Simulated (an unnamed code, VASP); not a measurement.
## One calculation of Se, two programs

```xyz
2
Lattice="0.0000 3.0349 3.0349 3.0349 0.0000 3.0349 3.0349 3.0349 0.0000" Properties=species:S:1:pos:R:3 pbc="T T T"
Se    0.7587    0.7587    0.7587
Se    5.3111    5.3111    5.3111
```

Alike in both runs: task single point; functional PBE; k mesh 10 × 10 × 10; occupations fermi-dirac, width 0.1 eV; no spin polarisation.

```csv
,VASP,unnamed code
version,VASP 6.6.1,unnamed code
potentials or method,"VASP PAW PBE potentials, release 64 (Se)","plane waves (420 eV) with PAW, scalar-relativistic"
plane-wave cutoff (eV),520,420
valence electrons in the cell,12,32
```

```tsv
	VASP	unnamed code	unnamed code less VASP
pressure (GPa)	6.4	6.4	-0.05
```

The functional is the same, so the differences come from potentials, cutoffs and numerics. VASP's potentials hold 12 valence electrons a cell and the unnamed code's 32, so a difference there can come from the potentials and not from the codes.

Time and hardware:

|  | VASP | unnamed code |
| --- | --- | --- |
| wall time | not given | 4 s |
| run on | 1 core | 1 thread |
| processor | Intel Xeon 8259CL | Intel Xeon Platinum 8259CL (Skylake/Cascade Lake) |
| launch command | `mpirun -np 1 vasp_std > vasp.out` | `dft run input.yaml --threads 1 --pin off --max-ram 3584MiB --backend cpu --events-out ev --progress --plain --runs-dir out` |

Each run was timed once on a host shared with other jobs, which can slow it. A run may also have computed things that aren't shown. The unnamed code was a development build. These times show the scale of the cost.
